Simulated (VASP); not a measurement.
# SrTe (Fm-3m) in VASP: single point with PBEsol

Aim: the single point of SrTe with PBEsol.

Program: VASP 6.6.1. These are calculated values, not measurements. Logs are shortened: lines on timing, memory, paths and dates and some standing lists are left out, and cuts for length are marked.

## Step 1: The cell of the first run

Symmetry: Fm-3m, No. 225, cubic system. Conventional cell: a = 6.606 Å, b = 6.606 Å, c = 6.606 Å, α = 90.00°, β = 90.00°, γ = 90.00°. Sr (site symmetry m-3m) has 6 Te at 3.30 Å within 4.3 Å. Within 4.3 Å of Te (site symmetry m-3m) lie 6 Sr at 3.30 Å.

## Step 2: Single point, PBEsol

INCAR

```
PREC = Accurate
ENCUT = 500
EDIFF = 1E-6
ISMEAR = 0
SIGMA = 0.02
LREAL = F
LASPH = T
NELM = 120
ALGO = Normal
ISIF = 2
LWAVE = F
LCHARG = F
GGA = PS
NBANDS = 15
GGA_COMPAT = F
```

KPOINTS

```
Automatic mesh
0
Gamma
  8 8 8
```

POSCAR

```
SrTe
1.0
    0.0000000000      3.3029749700      3.3029749700
    3.3029749700      0.0000000000      3.3029749700
    3.3029749700      3.3029749700      0.0000000000
Sr Te
1 1
Direct
    0.0000000000      0.0000000000      0.0000000000
    0.5000000000      0.5000000000      0.5000000000
```

Potentials or basis: VASP PAW PBE potentials, release 64 (Sr_sv, Te).

Run with:

```console
cat potpaw_PBE.64/Sr_sv/POTCAR potpaw_PBE.64/Te/POTCAR > POTCAR
mpirun -np 1 vasp_std > vasp.out
```

OUTCAR:

```text
PREC = Accurate
   ENCUT = 500
   EDIFF = 1E-6
   ISMEAR = 0
   LREAL = F
   LASPH = T
   NELM = 120
   ISIF = 2
   GGA = PS

 ion  position               nearest neighbor table
   1  0.000  0.000  0.000-   2 3.30   2 3.30   2 3.30   2 3.30   2 3.30   2 3.30
   2  0.500  0.500  0.500-   1 3.30   1 3.30   1 3.30   1 3.30   1 3.30   1 3.30

  LATTYP: Found a face centered cubic cell.
 ALAT       =     6.6059499400

  Lattice vectors:

 A1 = (   0.0000000000,   3.3029749700,   3.3029749700)
 A2 = (   3.3029749700,   0.0000000000,   3.3029749700)
 A3 = (   3.3029749700,   3.3029749700,   0.0000000000)

Analysis of symmetry for initial positions (statically):
=====================================================================
 Subroutine PRICEL returns:
 Original cell was already a primitive cell.

 Routine SETGRP: Setting up the symmetry group for a
 face centered cubic supercell.

 Subroutine GETGRP returns: Found 48 space group operations
 (whereof 48 operations were pure point group operations)
 out of a pool of 48 trial point group operations.

The static configuration has the point symmetry O_h .

Analysis of symmetry for dynamics (positions and initial velocities):
=====================================================================
 Subroutine PRICEL returns:
 Original cell was already a primitive cell.

 Routine SETGRP: Setting up the symmetry group for a
 face centered cubic supercell.

 Subroutine GETGRP returns: Found 48 space group operations
 (whereof 48 operations were pure point group operations)
 out of a pool of 48 trial point group operations.

The dynamic configuration has the point symmetry O_h .

 Subroutine INISYM returns: Found 48 space group operations
 (whereof 48 operations are pure point group operations),
 and found     1 'primitive' translations

----------------------------------------------------------------------------------------

                                     Primitive cell

  volume of cell :      72.0686

  direct lattice vectors                    reciprocal lattice vectors
     0.000000000  3.302974970  3.302974970    -0.151378683  0.151378683  0.151378683
     3.302974970  0.000000000  3.302974970     0.151378683 -0.151378683  0.151378683
     3.302974970  3.302974970  0.000000000     0.151378683  0.151378683 -0.151378683

  length of vectors
     4.671111999  4.671111999  4.671111999     0.262195570  0.262195570  0.262195570

  position of ions in fractional coordinates (direct lattice)
     0.000000000  0.000000000  0.000000000
     0.500000000  0.500000000  0.500000000
[... 89 lines left out ...]
   NUPDOWN=      -1.0000    fix difference up-down
   EMIN   =  10.00;   EMAX   =-10.00  energy-range for DOS
   EFERMI =   0.00;   METHOD = LEGACY
   ISMEAR =     0;   SIGMA  =   0.02  broadening in eV -4-tet -1-fermi 0-gaus
   EFERMI_NEDOS =   21; number of points for ismear=-14 and -15
   IALGO  =     38    algorithm
   IMIX   =      4    mixing-type and parameters
     AMIX     =   0.40;   BMIX     =  1.00
     AMIX_MAG =   1.60;   BMIX_MAG =  1.00
  volume/ion in A,a.u.               =      36.03       243.17
  Fermi-wavevector in a.u.,A,eV,Ry     =   0.991287  1.873261 13.369772  0.982651
  Thomas-Fermi vector in A             =   2.123018
   LORBIT       =      0    0 simple, 1 ext, 2 COOP (PROOUT), +10 PAW based schemes
   GGA     = PS    functional components
   LHFCALC =     F    Hartree Fock is set to
   AEXX    =    0.0000 exact exchange contribution
   IVDW    =     0    specifies the selected vdW correction
   LEPSILON=     F    determine dielectric tensor
   LRPA    =     F    only Hartree local field effects (RPA)
 non-spin polarized calculation
 Gauss-broadening in eV      SIGMA  =   0.02
  energy-cutoff  :      500.00
  volume of cell :       72.07
 maximum number of plane-waves:      1850
 NGX is ok and might be reduce to    36

 number of electron      16.0000000 magnetization

 Free energy of the ion-electron system (eV)
  ---------------------------------------------------
  ext. energy  EPLUGINS =         0.00000000
  ---------------------------------------------------
  free energy    TOTEN  =        -8.83388048 eV

  energy without entropy =       -8.83388048  energy(sigma->0) =       -8.83388048

 E-fermi :   3.0849     XC(G=0):  -8.7764

 val. band max:        2.9173708022   @ k =   0.0000   0.0000   0.0000
 cond. band min:       4.4567415339   @ k =   0.5000   0.5000   0.0000
 fundamental gap:      1.5393707316
 Fermi energy:         3.0849036636

 k-point     1 :       0.0000    0.0000    0.0000
  band No.  band energies     occupation
      1     -31.5991      2.00000
      2     -13.6181      2.00000
      3     -13.6181      2.00000
      4     -13.6181      2.00000
      5      -7.1799      2.00000
      6       2.9174      2.00000
      7       2.9174      2.00000
      8       2.9174      2.00000
      9       5.7293      0.00000
     10       6.1006      0.00000
     11       6.1006      0.00000
     12       6.1006      0.00000
     13       6.8058      0.00000
     14       6.8058      0.00000
[... 401 lines left out ...]
      2     -13.7377      2.00000
      3     -13.6562      2.00000
      4     -13.6363      2.00000
      5      -6.5338      2.00000
      6       0.3798      2.00000
      7       1.4801      2.00000
      8       1.7485      2.00000
      9       6.8287      0.00000
     10       7.0738      0.00000
     11       8.4609      0.00000
     12       8.6530      0.00000
     13       8.9104      0.00000
     14       9.6756      0.00000
     15      11.2979      0.00000

 [... further k-points ...]

------------------------ aborting loop because EDIFF is reached ----------------------------------------

  FORCE on cell =-STRESS in cart. coord.  units (eV):
  Direction    XX          YY          ZZ          XY          YZ          ZX
  --------------------------------------------------------------------------------------
  -------------------------------------------------------------------------------------
  Total        0.0645670      0.0645670      0.0645670      0.0000000      0.0000000      0.0000000
  in kB        1.4354069      1.4354069      1.4354069      0.0000000      0.0000000      0.0000000
  external PRESSURE =       1.4354069 kB  Pullay stress =       0.0000000 kB

 VOLUME and BASIS-vectors are now :
 -----------------------------------------------------------------------------
  energy-cutoff  :      500.00
  volume of cell :       72.07
      direct lattice vectors                 reciprocal lattice vectors
     0.000000000  3.302974970  3.302974970    -0.151378683  0.151378683  0.151378683
     3.302974970  0.000000000  3.302974970     0.151378683 -0.151378683  0.151378683
     3.302974970  3.302974970  0.000000000     0.151378683  0.151378683 -0.151378683

 POSITION                                       TOTAL-FORCE (eV/Angst)
 -----------------------------------------------------------------------------------
      0.00000      0.00000      0.00000         0.000000      0.000000     -0.000000
      3.30297      3.30297      3.30297        -0.000000      0.000000      0.000000
 -----------------------------------------------------------------------------------
    total drift:                                0.000000      0.000000      0.000000

  FREE ENERGIE OF THE ION-ELECTRON SYSTEM (eV)
  ---------------------------------------------------
  free  energy   TOTEN  =        -8.8338804782 eV

  energy  without entropy=       -8.8338804782  energy(sigma->0) =       -8.83388048
```

OSZICAR:

```text
N       E                     dE             d eps       ncg     rms          rms(c)
DAV:   1     0.604200482929E+02    0.60420E+02   -0.66706E+03   870   0.900E+02
DAV:   2    -0.532507586765E+01   -0.65745E+02   -0.60973E+02  1185   0.171E+02
DAV:   3    -0.885120889420E+01   -0.35261E+01   -0.35059E+01  1329   0.333E+01
DAV:   4    -0.893947529983E+01   -0.88266E-01   -0.88242E-01  1116   0.520E+00
DAV:   5    -0.894163572472E+01   -0.21604E-02   -0.21604E-02  1280   0.713E-01    0.165E+01
DAV:   6    -0.884221994892E+01    0.99416E-01   -0.11141E-01  1052   0.197E+00    0.976E+00
DAV:   7    -0.883504801269E+01    0.71719E-02   -0.13554E-01  1088   0.238E+00    0.980E-01
DAV:   8    -0.883369679951E+01    0.13512E-02   -0.19095E-02   947   0.665E-01    0.379E-01
DAV:   9    -0.883378912503E+01   -0.92326E-04   -0.78192E-04  1171   0.191E-01    0.189E-01
DAV:  10    -0.883387633322E+01   -0.87208E-04   -0.67427E-05   947   0.531E-02    0.456E-02
DAV:  11    -0.883387987968E+01   -0.35465E-05   -0.55023E-06  1314   0.109E-02    0.295E-02
DAV:  12    -0.883388047822E+01   -0.59854E-06   -0.52596E-06  1087   0.107E-02
   1 F= -.88338805E+01 E0= -.88338805E+01  d E =-.222159E-34
```

Wall time 25 s (1 thread of Intel Xeon Platinum 8488C (Sapphire Rapids), shared host); peak memory 0.22 GiB.

What came out:

```yaml
Free_energy: -8.8339 eV
Pressure: 0.1 GPa
Band_gap_on_the_k_mesh: 1.54 eV (least direct gap 2.31 eV)
```

Levels at points of the mesh, in eV from the valence-band top:
```tsv
k point	band 4	band 5	band 6	band 7	band 8	band 9	band 10	band 11	band 12	band 13
(0.00, 0.00, 0.00)	-16.54	-10.10	0.00	0.00	0.00	2.81	3.18	3.18	3.18	3.89
(0.50, 0.00, 0.00)	-16.54	-9.40	-2.98	-1.18	-1.18	3.78	5.15	5.34	5.34	6.68
(0.50, 0.50, 0.00)	-16.58	-9.62	-2.06	-0.77	-0.77	1.54	3.88	4.84	6.20	6.20
```

Caveat: the PAW data sets were made with another functional, which shifts forces and pressure a little; spin-orbit coupling is left out, which moves the levels of the heavy elements.
